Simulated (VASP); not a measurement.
# In2SiS (P-6m2) in VASP: single point with PBE

Aim: the single point of In2SiS with PBE.

Program: VASP 6.6.1. These are calculated values, not measurements. Logs are shortened: lines on timing, memory, paths and dates and some standing lists are left out, and cuts for length are marked.

### Step 1. The cell of the first run

Symmetry: P-6m2, No. 187, hexagonal system. Conventional cell: a = 4.751 Å, b = 4.751 Å, c = 5.574 Å, α = 90.00°, β = 90.00°, γ = 120.00°. Within 3.6 Å of In (site symmetry -6m2) lie 3 In at 2.74 Å. Within 3.6 Å of In (site symmetry -6m2) lie 3 In at 2.74 Å and 2 Si at 2.79 Å. Si (site symmetry -6m2) has 3 S at 2.74 Å and 2 In at 2.79 Å within 3.6 Å. S (site symmetry -6m2) has 3 Si at 2.74 Å within 3.6 Å.

### Step 2. Single point, PBE

File POSCAR:

```
In2SiS
1.0
    4.7513507890      0.0000000000      0.0000000000
   -2.3756753945      4.1147904856      0.0000000000
    0.0000000000      0.0000000000      5.5743105578
In Si S
2 1 1
Direct
    0.3333333333      0.6666666667      0.0000000000
    0.0000000000      0.0000000000      0.0000000000
    0.0000000000      0.0000000000      0.5000000000
    0.6666666667      0.3333333333      0.5000000000
```

File INCAR.step1:

```
  PREC = Accurate
  ENCUT = 520
  EDIFF = 1E-6
  ISMEAR = 0
  SIGMA = 0.1
  LREAL = F
  LASPH = T
  NELM = 80
  ALGO = Normal
  ISIF = 2
  LWAVE = F
  LCHARG = T
  GGA = PE
  NBANDS = 26
```

File KPOINTS.step1:

```
Automatic mesh
0
Gamma
  12 12 8
```

File INCAR.step2:

```
  PREC = Accurate
  ENCUT = 520
  EDIFF = 1E-6
  ISMEAR = -5
  SIGMA = 0.1
  LREAL = F
  LASPH = T
  NELM = 80
  ALGO = Normal
  ISIF = 2
  LWAVE = F
  LCHARG = F
  GGA = PE
  LORBIT = 10
  NEDOS = 2001
  ICHARG = 11
```

File KPOINTS.step2:

```
Automatic mesh
0
Gamma
  18 18 12
```

Potentials or basis: VASP PAW PBE potentials, release 64 (In_d, Si, S).

Started as:

```bash
$ cat potpaw_PBE.64/In_d/POTCAR potpaw_PBE.64/Si/POTCAR potpaw_PBE.64/S/POTCAR > POTCAR
$ cp INCAR.step1 INCAR
$ cp KPOINTS.step1 KPOINTS
$ mpirun -np 1 vasp_std > vasp.out
$ cp INCAR.step2 INCAR
$ cp KPOINTS.step2 KPOINTS
$ mpirun -np 1 vasp_std > vasp.out
```

OUTCAR:

```text
PREC = Accurate
   ENCUT = 520
   EDIFF = 1E-6
   ISMEAR = -5
   LREAL = F
   LASPH = T
   NELM = 80
   ISIF = 2
   GGA = PE
   LORBIT = 10
   ICHARG = 11

 ion  position               nearest neighbor table
   1  0.333  0.667  0.000-   2 2.74   2 2.74   2 2.74
   2  0.000  0.000  0.000-   1 2.74   1 2.74   1 2.74   3 2.79   3 2.79
   3  0.000  0.000  0.500-   4 2.74   4 2.74   4 2.74   2 2.79   2 2.79
   4  0.667  0.333  0.500-   3 2.74   3 2.74   3 2.74

  LATTYP: Found a hexagonal cell.
 ALAT       =     4.7513507890
 C/A-ratio  =     1.1732054326

  Lattice vectors:

 A1 = (   4.7513507890,   0.0000000000,   0.0000000000)
 A2 = (  -2.3756753945,   4.1147904856,   0.0000000000)
 A3 = (   0.0000000000,   0.0000000000,   5.5743105578)

Analysis of symmetry for initial positions (statically):
=====================================================================
 Subroutine PRICEL returns:
 Original cell was already a primitive cell.

 Routine SETGRP: Setting up the symmetry group for a
 hexagonal supercell.

 Subroutine GETGRP returns: Found 12 space group operations
 (whereof 12 operations were pure point group operations)
 out of a pool of 24 trial point group operations.

The static configuration has the point symmetry D_3h.

Analysis of symmetry for dynamics (positions and initial velocities):
=====================================================================
 Subroutine PRICEL returns:
 Original cell was already a primitive cell.

 Routine SETGRP: Setting up the symmetry group for a
 hexagonal supercell.

 Subroutine GETGRP returns: Found 12 space group operations
 (whereof 12 operations were pure point group operations)
 out of a pool of 24 trial point group operations.

The dynamic configuration has the point symmetry D_3h.

 Subroutine INISYM returns: Found 12 space group operations
 (whereof 12 operations are pure point group operations),
 and found     1 'primitive' translations

----------------------------------------------------------------------------------------

                                     Primitive cell

  volume of cell :     108.9823

  direct lattice vectors                    reciprocal lattice vectors
     4.751350789  0.000000000  0.000000000     0.210466464  0.121512870  0.000000000
    -2.375675394  4.114790486  0.000000000     0.000000000  0.243025739  0.000000000
[... 94 lines left out ...]
   NSW    =      0    number of steps for IOM
   IBRION =     -1    ionic relax: 0-MD 1-quasi-New 2-CG
   NFREE  =      0    steps in history (QN), initial steepest desc. (CG)
   ISIF   =      2    stress and relaxation
   ISYM   =      2    0-nonsym 1-usesym 2-fastsym
   POTIM  = 0.5000    time-step for ionic-motion
   TEBEG  =    0.0;   TEEND  =   0.0 temperature during run
   PSTRESS=    0.0 pullay stress
   NELECT =      36.0000    total number of electrons
   NUPDOWN=      -1.0000    fix difference up-down
   EMIN   =  10.00;   EMAX   =-10.00  energy-range for DOS
   EFERMI =   0.00;   METHOD = LEGACY
   ISMEAR =    -5;   SIGMA  =   0.10  broadening in eV -4-tet -1-fermi 0-gaus
   EFERMI_NEDOS =   21; number of points for ismear=-14 and -15
   IALGO  =     38    algorithm
   IMIX   =      4    mixing-type and parameters
     AMIX     =   0.40;   BMIX     =  1.00
     AMIX_MAG =   1.60;   BMIX_MAG =  1.00
  volume/ion in A,a.u.               =      27.25       183.86
  Fermi-wavevector in a.u.,A,eV,Ry     =   1.131680  2.138565 17.424979  1.280700
  Thomas-Fermi vector in A             =   2.268380
   LORBIT       =     10    0 simple, 1 ext, 2 COOP (PROOUT), +10 PAW based schemes
   GGA     = PE    functional components
   LHFCALC =     F    Hartree Fock is set to
   AEXX    =    0.0000 exact exchange contribution
   IVDW    =     0    specifies the selected vdW correction
   LEPSILON=     F    determine dielectric tensor
   LRPA    =     F    only Hartree local field effects (RPA)
 non-spin polarized calculation
 Fermi weights with tetrahedron method with Bloechl corrections
  energy-cutoff  :      520.00
  volume of cell :      108.98
 maximum number of plane-waves:      2977
 NGX is ok and might be reduce to    36

 number of electron      35.9999994 magnetization

 Free energy of the ion-electron system (eV)
  ---------------------------------------------------
  ext. energy  EPLUGINS =         0.00000000
  ---------------------------------------------------
  free energy    TOTEN  =       -12.86653407 eV

  energy without entropy =      -12.86653407  energy(sigma->0) =      -12.86653407

 E-fermi :   4.8091     XC(G=0):  -9.1248

 val. band max:        4.9027392788   @ k =   0.0000   0.0000   0.0000
 cond. band min:       4.7884818122   @ k =   0.2778   0.1111   0.1667
 fundamental gap:     -0.1142574666
 Fermi energy:         4.8090547846

 k-point     1 :       0.0000    0.0000    0.0000
  band No.  band energies     occupation
      1     -10.1120      2.00000
      2      -9.9516      2.00000
      3      -9.9516      2.00000
      4      -9.9310      2.00000
      5      -9.9310      2.00000
      6      -9.5731      2.00000
[... 589 lines left out ...]
     21       7.1006      0.00000
     22       8.1065      0.00000

 [... further k-points ...]
[... 5 lines left out ...]
  --------------------------------------------------------------------------------------
  -------------------------------------------------------------------------------------
  Total        0.0231266      0.0231266     -0.1144203      0.0000000      0.0000000      0.0000000
  in kB        0.3399898      0.3399898     -1.6821227      0.0000000      0.0000000      0.0000000
  external PRESSURE =      -0.3340477 kB  Pullay stress =       0.0000000 kB

 VOLUME and BASIS-vectors are now :
 -----------------------------------------------------------------------------
  energy-cutoff  :      520.00
  volume of cell :      108.98
      direct lattice vectors                 reciprocal lattice vectors
     4.751350789  0.000000000  0.000000000     0.210466464  0.121512870  0.000000000
    -2.375675394  4.114790486  0.000000000     0.000000000  0.243025739  0.000000000
     0.000000000  0.000000000  5.574310558     0.000000000  0.000000000  0.179394382

 POSITION                                       TOTAL-FORCE (eV/Angst)
 -----------------------------------------------------------------------------------
     -0.00000      2.74319      0.00000        -0.000000      0.000000      0.000000
      0.00000      0.00000      0.00000         0.000000     -0.000000      0.000000
      0.00000      0.00000      2.78716         0.000000      0.000000      0.000000
      2.37568      1.37160      2.78716         0.000000      0.000000      0.000000
 -----------------------------------------------------------------------------------
    total drift:                                0.004498     -0.002597     -0.000000

  FREE ENERGIE OF THE ION-ELECTRON SYSTEM (eV)
  ---------------------------------------------------
  free  energy   TOTEN  =       -12.8665340721 eV

  energy  without entropy=      -12.8665340721  energy(sigma->0) =      -12.86653407

 total charge

# of ion       s       p       d       tot
------------------------------------------
    1        1.026   0.524   9.845  11.395
    2        0.957   0.719   9.847  11.523
    3        0.926   0.553   0.000   1.480
    4        1.375   2.222   0.000   3.597
--------------------------------------------------
tot          4.284   4.018  19.692  27.994
```

OUTCAR.step1:

```text
PREC = Accurate
   ENCUT = 520
   EDIFF = 1E-6
   ISMEAR = 0
   LREAL = F
[... 926 lines left out ...]
     -0.00000      2.74319      0.00000         0.000000      0.000000      0.000000
      0.00000      0.00000      0.00000        -0.000000      0.000000      0.000000
      0.00000      0.00000      2.78716        -0.000000      0.000000      0.000000
      2.37568      1.37160      2.78716         0.000000     -0.000000      0.000000
 -----------------------------------------------------------------------------------
    total drift:                               -0.000000      0.000000     -0.000000

  FREE ENERGIE OF THE ION-ELECTRON SYSTEM (eV)
  ---------------------------------------------------
  free  energy   TOTEN  =       -12.8701772090 eV

  energy  without entropy=      -12.8542443878  energy(sigma->0) =      -12.86221080
```

OSZICAR.step1:

```text
N       E                     dE             d eps       ncg     rms          rms(c)
DAV:   1     0.299066683009E+03    0.29907E+03   -0.16385E+04  4940   0.154E+03
DAV:   2     0.187761121831E+02   -0.28029E+03   -0.27198E+03  4986   0.376E+02
DAV:   3    -0.118115137959E+02   -0.30588E+02   -0.29754E+02  6434   0.134E+02
DAV:   4    -0.132586635420E+02   -0.14471E+01   -0.14397E+01  5734   0.295E+01
DAV:   5    -0.133326839820E+02   -0.74020E-01   -0.74004E-01  7814   0.639E+00    0.649E+00
DAV:   6    -0.129023649983E+02    0.43032E+00   -0.12204E+00  7324   0.100E+01    0.417E+00
DAV:   7    -0.128778246373E+02    0.24540E-01   -0.21516E-01  6612   0.429E+00    0.197E+00
DAV:   8    -0.128693900682E+02    0.84346E-02   -0.50320E-02  6748   0.198E+00    0.312E-01
DAV:   9    -0.128697651926E+02   -0.37512E-03   -0.73673E-03  6386   0.948E-01    0.205E-01
DAV:  10    -0.128700632110E+02   -0.29802E-03   -0.10039E-03  7056   0.365E-01    0.104E-01
DAV:  11    -0.128701505809E+02   -0.87370E-04   -0.19453E-04  6478   0.166E-01    0.409E-02
DAV:  12    -0.128701743050E+02   -0.23724E-04   -0.44084E-05  5918   0.379E-02    0.118E-02
DAV:  13    -0.128701767151E+02   -0.24101E-05   -0.70989E-06  5560   0.151E-02    0.593E-03
DAV:  14    -0.128701772090E+02   -0.49392E-06   -0.13648E-06  4344   0.798E-03
   1 F= -.12870177E+02 E0= -.12862211E+02  d E =-.159328E-01
```

Run time: 4.3 min. Hardware: 1 thread of Intel Xeon 6975P-C (Granite Rapids), shared host; peak memory 0.67 GiB.

What came out:

* Valence electrons inside the program's atomic spheres: In 11.39, 11.52; Si 1.48; S 3.60

Levels at points of the mesh, in eV from the Fermi level:
| k point | band 14 | band 15 | band 16 | band 17 | band 18 | band 19 | band 20 | band 21 | band 22 |
| --- | --- | --- | --- | --- | --- | --- | --- | --- | --- |
| (0.00, 0.00, 0.00) | -3.85 | -2.95 | -2.95 | 0.09 | 0.09 | 0.11 | 1.21 | 2.98 | 2.98 |
| (0.50, 0.00, 0.00) | -3.93 | -3.67 | -2.52 | -1.57 | -0.97 | 0.14 | 2.17 | 2.25 | 2.97 |
| (0.00, 0.00, 0.50) | -2.87 | -2.87 | -1.34 | 0.02 | 0.95 | 0.95 | 1.28 | 1.33 | 1.33 |
| (0.50, 0.00, 0.50) | -4.95 | -3.41 | -2.03 | -1.44 | -0.55 | 1.43 | 1.87 | 3.62 | 3.63 |

Caveat: spin-orbit coupling is left out, which moves the levels of the heavy elements.
